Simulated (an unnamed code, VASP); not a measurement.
Two plane-wave programs on KCdCO3F

```
K Cd C O F
1.0
     5.02813    0.00000    0.00000
    -2.51407    4.35449    0.00000
     0.00000    0.00000    8.73120
K Cd C O F
2 2 2 6 2
Direct
  0.66667 0.33333 0.50000
  0.66667 0.33333 0.00000
  0.00000 0.00000 0.25000
  0.00000 0.00000 0.75000
  0.33333 0.66667 0.25000
  0.33333 0.66667 0.75000
  0.41280 0.95182 0.25000
  0.53902 0.58720 0.25000
  0.04818 0.46098 0.25000
  0.04818 0.58720 0.75000
  0.41280 0.46098 0.75000
  0.53902 0.95182 0.75000
  0.00000 0.00000 0.50000
  0.00000 0.00000 0.00000
```

Alike in both runs: functional LDA; k mesh 6 × 6 × 4; occupations fermi-dirac, width 0.02 eV; no spin polarisation.

The unnamed code relaxed the structure, and its values are those at the end. VASP's run is a single point on that final structure, the one shown.

|  | VASP | unnamed code |
| --- | --- | --- |
| version | VASP 6.6.1 | unnamed code |
| potentials or method | VASP PAW LDA potentials, release 64 (K_sv, Cd, C, O, F) | PAW plane waves |
| plane-wave cutoff (eV) | 520 | 420 |
| valence electrons in the cell | 100 | 116 |

The unnamed code gave:

* gap on the k mesh at the Fermi level (eV): 3.13
* pressure (GPa): 0.0
* rms of the force components (eV/Å): 0.002

Question: Estimate VASP's values.

Answer: gap on the k mesh at the Fermi level (eV): 3.13; pressure (GPa): 1.4; rms of the force components (eV/Å): 0.128.

The unnamed code warns that its potentials were made for another functional, while VASP's fit it. LDA's correlation is that of Perdew and Zunger in VASP and of Perdew and Wang (1992) in the unnamed code. VASP's potentials hold 100 valence electrons a cell and the unnamed code's 116, so a difference there can come from the potentials and not from the codes.

Run times:

- unnamed code: 16 s of wall time on 4 threads of an AMD EPYC 9R45 (Zen 5), started by `dft run input.yaml --threads 4 --pin off --max-ram 10240MiB --backend cpu --events-out ev --progress --plain --runs-dir out`.

Each run was timed once on a shared host, so it is rough. The unnamed code's time covers its whole relaxation, of 7 steps. The unnamed code was a development build. These times show the scale of the cost.
